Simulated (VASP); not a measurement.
A run of VASP 6.6.1 is set up as follows.

File INCAR:

```
SYSTEM = WSe2
PREC     = Accurate       ! precision mode
ENCUT    = 400            ! plane-wave cutoff, eV
EDIFF    = 1E-6           ! SCF threshold, eV
ISMEAR   = 0              ! smearing method
SIGMA    = 0.1            ! smearing width, eV
LREAL    = .False.        ! projectors in reciprocal space
LASPH    = .True.         ! aspherical terms in the spheres
NELM     = 120            ! most SCF steps
ALGO     = Normal         ! electronic algorithm
ISIF     = 2              ! what is computed and relaxed
LWAVE    = .False.        ! write WAVECAR
LCHARG   = .True.         ! write CHGCAR
LDIPOL   = .True.       
IDIPOL   = 3            
DIPOL    = 0.5 0.5 0.527
GGA      = PE             ! functional
IVDW     = 12             ! dispersion correction
LELF     = .True.         ! ELF
LVHAR    = .True.       
LVACPOTAV= .True.       
NBANDS   = 20             ! bands
GGA_COMPAT= .False.      
NELMDL   = -8
```

KPOINTS

```
Automatic mesh
0
Gamma
  12 12 1
  0 0 0
```

The input POSCAR:

```
WSe2
1.0
    3.2272146421      0.0000000000      0.0000000000
   -1.6136073210      2.7948498636      0.0000000000
    0.0000000000      0.0000000000     24.0544431946
W Se
1 2
Direct
    0.0000000000      0.0000000000      0.5267254968
    0.3333333333      0.6666666667      0.5967480967
    0.3333333333      0.6666666667      0.4567028968
```

Potentials or basis: VASP PAW PBE potentials, release 64 (W_sv, Se).

The run is started by

```console
$ cat potpaw_PBE.64/W_sv/POTCAR potpaw_PBE.64/Se/POTCAR > POTCAR
$ mpirun -np 1 vasp_std > vasp.out
```

Q: Predict the largest force.

A: 0.463 eV/Å.

Q: Predict the band gap on the k mesh.

A: 1.64 eV, indirect (least direct gap 1.87 eV).

Q: Predict the dispersion energy per atom.

A: -0.350 eV.

Forces on the atoms (eV/Å):
```
W    0.000  0.000  0.000
Se   0.000  0.000  0.463
Se   0.000  0.000 -0.463
```

Caveat: spin-orbit coupling is left out, which moves the levels of the heavy elements.

Timing: the PBE+D3(BJ) single point behind this (3 atoms in its input) took 3.1 min of wall time on one MPI rank of Intel Xeon 8259CL. The host was shared, so the time is rough.
